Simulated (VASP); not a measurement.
# PtS2 (P-3m1) in VASP: settings compared, part 3 of 3

VASP 6.6.1. Earlier steps stand in the parts before.

## (6) Single point, r2SCAN+D4 (18.90 Å³/atom)

This run uses another cell than the first one, of 18.90 Å³/atom.

Contents of POSCAR:

```
PtS2
1.0
    3.5512123913      0.0000000001      0.0000000000
   -1.7756061957      3.0754401450      0.0000000000
    0.0000000000      0.0000000000      5.1929338234
Pt S
1 2
Direct
    0.0000000000      0.0000000000      0.0000000000
    0.3333333333      0.6666666667      0.2359474526
    0.6666666667      0.3333333333      0.7640525474
```

Contents of INCAR.step1:

```
PREC     = Accurate       # precision mode
ENCUT    = 550            # plane-wave cutoff, eV
ISMEAR   = 0              # smearing method
SIGMA    = 0.05           # smearing width, eV
LREAL    = False          # projectors in reciprocal space
LASPH    = True           # aspherical terms in the spheres
NELM     = 120            # most SCF steps
NBANDS   = 18             # bands
GGA      = PE             # functional
ALGO     = Normal         # electronic algorithm
EDIFF    = 1E-5           # SCF threshold, eV
LWAVE    = True           # write WAVECAR
LCHARG   = False          # write CHGCAR
GGA_COMPAT= False
```

Contents of INCAR.step2:

```
PREC     = Accurate       # precision mode
ENCUT    = 550            # plane-wave cutoff, eV
EDIFF    = 1E-6           # SCF threshold, eV
ISMEAR   = 0              # smearing method
SIGMA    = 0.05           # smearing width, eV
LREAL    = False          # projectors in reciprocal space
LASPH    = True           # aspherical terms in the spheres
NELM     = 120            # most SCF steps
ALGO     = Normal         # electronic algorithm
ISIF     = 2              # what is computed and relaxed
LWAVE    = False          # write WAVECAR
LCHARG   = False          # write CHGCAR
METAGGA  = R2SCAN         # meta-GGA
LMIXTAU  = True         
IVDW     = 13             # dispersion correction
VDW_S6   = 1.0          
VDW_S8   = 0.6018749    
VDW_A1   = 0.51559235   
VDW_A2   = 5.77342911   
NBANDS   = 18             # bands
ISTART   = 1            
GGA_COMPAT= False
```

Contents of KPOINTS:

```
regular mesh
0
Gamma
  8 8 6
```

Potentials or basis: VASP PAW PBE potentials, release 64 (Pt, S).

Run with:

```sh
$ cat potpaw_PBE.64/Pt/POTCAR potpaw_PBE.64/S/POTCAR > POTCAR
$ cp INCAR.step1 INCAR
$ mpirun -np 1 vasp_std > vasp.out
$ cp INCAR.step2 INCAR
$ mpirun -np 1 vasp_std > vasp.out
```

OUTCAR:

```text
PREC = Accurate
   ENCUT = 550
   EDIFF = 1E-6
   ISMEAR = 0
   LREAL = False
   LASPH = True
   NELM = 120
   ISIF = 2
   METAGGA = R2SCAN
   IVDW = 13
   ISTART = 1

 ion  position               nearest neighbor table
   1  0.000  0.000  0.000-   2 2.39   3 2.39   2 2.39   3 2.39   3 2.39   2 2.39
   2  0.333  0.667  0.236-   1 2.39   1 2.39   1 2.39
   3  0.667  0.333  0.764-   1 2.39   1 2.39   1 2.39

  LATTYP: Found a hexagonal cell.
 ALAT       =     3.5512123913
 C/A-ratio  =     1.4622988577

  Lattice vectors:

 A1 = (   3.5512123913,   0.0000000001,   0.0000000000)
 A2 = (  -1.7756061957,   3.0754401450,   0.0000000000)
 A3 = (   0.0000000000,   0.0000000000,   5.1929338234)

Analysis of symmetry for initial positions (statically):
=====================================================================
 Subroutine PRICEL returns:
 Original cell was already a primitive cell.

 Routine SETGRP: Setting up the symmetry group for a
 hexagonal supercell.

 Subroutine GETGRP returns: Found 12 space group operations
 (whereof 12 operations were pure point group operations)
 out of a pool of 24 trial point group operations.

The static configuration has the point symmetry D_3d.

Analysis of symmetry for dynamics (positions and initial velocities):
=====================================================================
 Subroutine PRICEL returns:
 Original cell was already a primitive cell.

 Routine SETGRP: Setting up the symmetry group for a
 hexagonal supercell.

 Subroutine GETGRP returns: Found 12 space group operations
 (whereof 12 operations were pure point group operations)
 out of a pool of 24 trial point group operations.

The dynamic configuration has the point symmetry D_3d.

 Subroutine INISYM returns: Found 12 space group operations
 (whereof 12 operations are pure point group operations),
 and found     1 'primitive' translations

----------------------------------------------------------------------------------------

                                     Primitive cell

  volume of cell :      56.7148

  direct lattice vectors                    reciprocal lattice vectors
     3.551212391  0.000000000  0.000000000     0.281593971  0.162578355  0.000000000
    -1.775606196  3.075440145  0.000000000    -0.000000000  0.325156710  0.000000000
     0.000000000  0.000000000  5.192933823     0.000000000  0.000000000  0.192569371

  length of vectors
     3.551212391  3.551212391  5.192933823     0.325156710  0.325156710  0.192569371

  position of ions in fractional coordinates (direct lattice)
     0.000000000  0.000000000  0.000000000
     0.333333333  0.666666667  0.235947453
     0.666666667  0.333333333  0.764052547

  ion indices of the primitive-cell ions
   primitive index   ion index
                 1           1
                 2           2
                 3           3

----------------------------------------------------------------------------------------

 KPOINTS: regular mesh

Automatic generation of k-mesh.
 Grid dimensions read from file:
 generate k-points for:    8    8    6

 Generating k-lattice:

  Cartesian coordinates                     Fractional coordinates (reciprocal lattice)
     0.035199246  0.020322294  0.000000000     0.125000000  0.000000000  0.000000000
    -0.000000000  0.040644589  0.000000000     0.000000000  0.125000000  0.000000000
     0.000000000  0.000000000  0.032094895     0.000000000  0.000000000  0.166666667

  Length of vectors
     0.040644589  0.040644589  0.032094895

  Shift w.r.t. Gamma in fractional coordinates (k-lattice)
     0.000000000  0.000000000  0.000000000

 Subroutine IBZKPT returns following result:
 ===========================================

 Found     50 irreducible k-points:

 Following reciprocal coordinates:
            Coordinates               Weight
  0.000000  0.000000  0.000000      1.000000
  0.125000 -0.000000  0.000000      6.000000
  0.250000 -0.000000  0.000000      6.000000
  0.375000  0.000000  0.000000      6.000000
  0.500000 -0.000000  0.000000      3.000000
  0.125000  0.125000  0.000000      6.000000
[... 16 lines left out ...]
 -0.125000  0.500000  0.166667     12.000000
  0.250000  0.250000  0.166667     12.000000
 [... further k-points ...]
   k-points           NKPTS =     50   k-points in BZ     NKDIM =     50   number of bands    NBANDS=     18
   number of dos      NEDOS =    301   number of ions     NIONS =      3
   total plane-waves  NPLWV =  31360
   dimension x,y,z NGX =    28 NGY =   28 NGZ =   40
   dimension x,y,z NGXF=    56 NGYF=   56 NGZF=   80
   ions per type =               1   2
   NGX,Y,Z   is equivalent  to a cutoff of  13.11, 13.11, 12.81 a.u.
   NGXF,Y,Z  is equivalent  to a cutoff of  26.22, 26.22, 25.61 a.u.
 SYSTEM =  unknown system
   PREC   = accura    normal or accurate (medium, high low for compatibility)
   ISTART =      1    job   : 0-new  1-cont  2-samecut
   ICHARG =      0    charge: 1-file 2-atom 10-const
   ISPIN  =      1    spin polarized calculation?
   LNONCOLLINEAR =      F non collinear calculations
   LSORBIT =      F    spin-orbit coupling
   LASPH  =      T    aspherical Exc in radial PAW
   ENCUT  =  550.0 eV  40.42 Ry    6.36 a.u.   6.79  6.79  9.93*2*pi/ulx,y,z
   NELM   =    120;   NELMIN=  2; NELMDL=  0     # of ELM steps
   EDIFF  = 0.1E-05   stopping-criterion for ELM
   LREAL  =      F    real-space projection
   EDIFFG = 0.1E-04   stopping-criterion for IOM
   NSW    =      0    number of steps for IOM
   IBRION =     -1    ionic relax: 0-MD 1-quasi-New 2-CG
   NFREE  =      0    steps in history (QN), initial steepest desc. (CG)
   ISIF   =      2    stress and relaxation
   ISYM   =      2    0-nonsym 1-usesym 2-fastsym
   POTIM  = 0.5000    time-step for ionic-motion
   TEBEG  =    0.0;   TEEND  =   0.0 temperature during run
   PSTRESS=    0.0 pullay stress
   NELECT =      22.0000    total number of electrons
   NUPDOWN=      -1.0000    fix difference up-down
   EMIN   =  10.00;   EMAX   =-10.00  energy-range for DOS
   EFERMI =   0.00;   METHOD = LEGACY
   ISMEAR =     0;   SIGMA  =   0.05  broadening in eV -4-tet -1-fermi 0-gaus
   EFERMI_NEDOS =   21; number of points for ismear=-14 and -15
   IALGO  =     38    algorithm
   IMIX   =      4    mixing-type and parameters
     AMIX     =   0.40;   BMIX     =  1.00
     AMIX_MAG =   1.60;   BMIX_MAG =  1.00
  volume/ion in A,a.u.               =      18.90       127.58
  Fermi-wavevector in a.u.,A,eV,Ry     =   1.193943  2.256225 19.395094  1.425499
  Thomas-Fermi vector in A             =   2.329945
   LORBIT       =      0    0 simple, 1 ext, 2 COOP (PROOUT), +10 PAW based schemes
   METAGGA = R2SCAN    functional components
   LHFCALC =     F    Hartree Fock is set to
   AEXX    =    0.0000 exact exchange contribution
   IVDW    =    13    specifies the selected vdW correction
   LEPSILON=     F    determine dielectric tensor
   LRPA    =     F    only Hartree local field effects (RPA)
 non-spin polarized calculation
 Gauss-broadening in eV      SIGMA  =   0.05
  energy-cutoff  :      550.00
  volume of cell :       56.71
 maximum number of plane-waves:      1682
 NGX is ok and might be reduce to    28

 number of electron      21.9999999 magnetization

 Free energy of the ion-electron system (eV)
  ---------------------------------------------------
  ext. energy  EPLUGINS =         0.00000000
  ---------------------------------------------------
  free energy    TOTEN  =       -68.85764817 eV

  energy without entropy =      -68.85764817  energy(sigma->0) =      -68.85764817

 E-fermi :   6.1766     XC(G=0): -11.1225

 val. band max:        5.9689032267   @ k =  -0.0000   0.1250   0.1667
 cond. band min:       6.9296681813   @ k =  -0.0000   0.2500   0.3333
 fundamental gap:      0.9607649546
 Fermi energy:         6.1765939460

 k-point     1 :       0.0000    0.0000    0.0000
  band No.  band energies     occupation
      1      -9.6782      2.00000
      2      -6.8296      2.00000
      3      -0.9262      2.00000
      4      -0.6406      2.00000
      5      -0.6406      2.00000
      6       2.1565      2.00000
[... 10 lines left out ...]
     17      14.6354      0.00000
     18      18.8654      0.00000
[... 466 lines left out ...]
      2      -7.4473      2.00000
      3      -0.6538      2.00000
      4      -0.1297      2.00000
      5       0.3420      2.00000
      6       1.1578      2.00000
[... 10 lines left out ...]
     17      15.8464      0.00000
     18      16.3567      0.00000

 [... further k-points ...]

------------------------ aborting loop because EDIFF is reached ----------------------------------------

  DFT-D4 for vdW energy calculation

  Edisp (eV):   -0.46594

  FORCE on cell =-STRESS in cart. coord.  units (eV):
  Direction    XX          YY          ZZ          XY          YZ          ZX
  --------------------------------------------------------------------------------------
  -------------------------------------------------------------------------------------
  Total      -0.01348    -0.01348    -0.01874    -0.00000     0.00000     0.00000
  in kB      -0.38084    -0.38084    -0.52944    -0.00000     0.00000     0.00000
  external pressure =       -0.43 kB  Pullay stress =        0.00 kB

 VOLUME and BASIS-vectors are now :
 -----------------------------------------------------------------------------
  energy-cutoff  :      550.00
  volume of cell :       56.71
      direct lattice vectors                 reciprocal lattice vectors
     3.551212391  0.000000000  0.000000000     0.281593971  0.162578355  0.000000000
    -1.775606196  3.075440145  0.000000000    -0.000000000  0.325156710  0.000000000
     0.000000000  0.000000000  5.192933823     0.000000000  0.000000000  0.192569371

 POSITION                                       TOTAL-FORCE (eV/Angst)
 -----------------------------------------------------------------------------------
      0.00000      0.00000      0.00000         0.000000     -0.000000      0.000000
     -0.00000      2.05029      1.22526         0.000000     -0.000000     -0.003566
      1.77561      1.02515      3.96767        -0.000000      0.000000      0.003566
 -----------------------------------------------------------------------------------
    total drift:                               -0.000000     -0.000000      0.000000

  FREE ENERGIE OF THE ION-ELECTRON SYSTEM (eV)
  ---------------------------------------------------
  free  energy   TOTEN  =       -69.3235848196 eV

  energy  without entropy=      -69.3235848196  energy(sigma->0) =      -69.32358482
```

It took 3.1 min on 1 thread of Intel Xeon (Emerald Rapids), shared host; peak memory 0.21 GiB.

What came out:

- Free energy: -69.3236 eV
- Pressure: 0.0 GPa
- Largest force: 0.004 eV/Å
- Band gap on the k mesh: 0.96 eV (least direct gap 1.18 eV)
- Dispersion energy per atom: -0.155 eV

Forces in eV/Å, atoms in the order of the input:
```
Pt   0.000  0.000  0.000
S    0.000  0.000 -0.004
S    0.000  0.000  0.004
```

Levels at points of the mesh, in eV from the valence-band top:
| k point | band 9 | band 10 | band 11 | band 12 | band 13 | band 14 |
| --- | --- | --- | --- | --- | --- | --- |
| (0.00, 0.00, 0.00) | -0.99 | -0.99 | 0.00 | 2.43 | 2.43 | 5.39 |
| (0.50, 0.00, 0.00) | -3.07 | -2.99 | -2.39 | 1.86 | 2.81 | 5.84 |
| (0.00, 0.00, 0.50) | -1.19 | -1.19 | -1.05 | 2.90 | 2.90 | 6.11 |
| (0.50, 0.00, 0.50) | -2.72 | -2.70 | -1.43 | 2.06 | 2.51 | 5.52 |

Caveat: the PAW data sets were made with another functional, which shifts forces and pressure a little; spin-orbit coupling is left out, which moves the levels of the heavy elements. A k mesh can miss the band edges.

## (7) The runs side by side

```tsv
level	cell	cutoff (eV)	gap on the mesh (eV)	pressure (GPa)	largest force (eV/Å)
RPBE+D4	a = 3.582, b = 3.582, c = 4.503 Å, angles 90.0, 90.0, 120.0°, 3 atoms, atomic positions A	500	none	-1.9	0.05
PBE+D4	a = 3.586, b = 3.586, c = 4.868 Å, angles 90.0, 90.0, 120.0°, 3 atoms, atomic positions B	500	0.44	-1.6	0.04
revPBE+D4	a = 3.584, b = 3.584, c = 4.646 Å, angles 90.0, 90.0, 120.0°, 3 atoms, atomic positions C	500	0.11	-2.6	0.05
RPBE+D4	a = 3.585, b = 3.585, c = 4.922 Å, angles 90.0, 90.0, 120.0°, 3 atoms, atomic positions D	500	0.51	-4.3	0.05
r2SCAN+D4	a = 3.551, b = 3.551, c = 5.193 Å, angles 90.0, 90.0, 120.0°, 3 atoms, atomic positions E	550	0.96	0.0	-
```

Alike in all rows: task single point; potentials or basis VASP PAW PBE potentials, release 64 (Pt, S); no spin polarisation; k mesh 8 × 8 × 6; smearing gaussian 0.05 eV.

Caveats: spin-orbit coupling is left out, which moves the levels of the heavy elements; the PAW data sets were made with another functional, which shifts forces and pressure a little (at least some runs); the cell stands under tension (at least some runs).

Total energies depend on the potentials used, so only differences within one code and one set of settings carry meaning.

The gap in the log of VASP goes by the Fermi energy; the results here count the filled bands.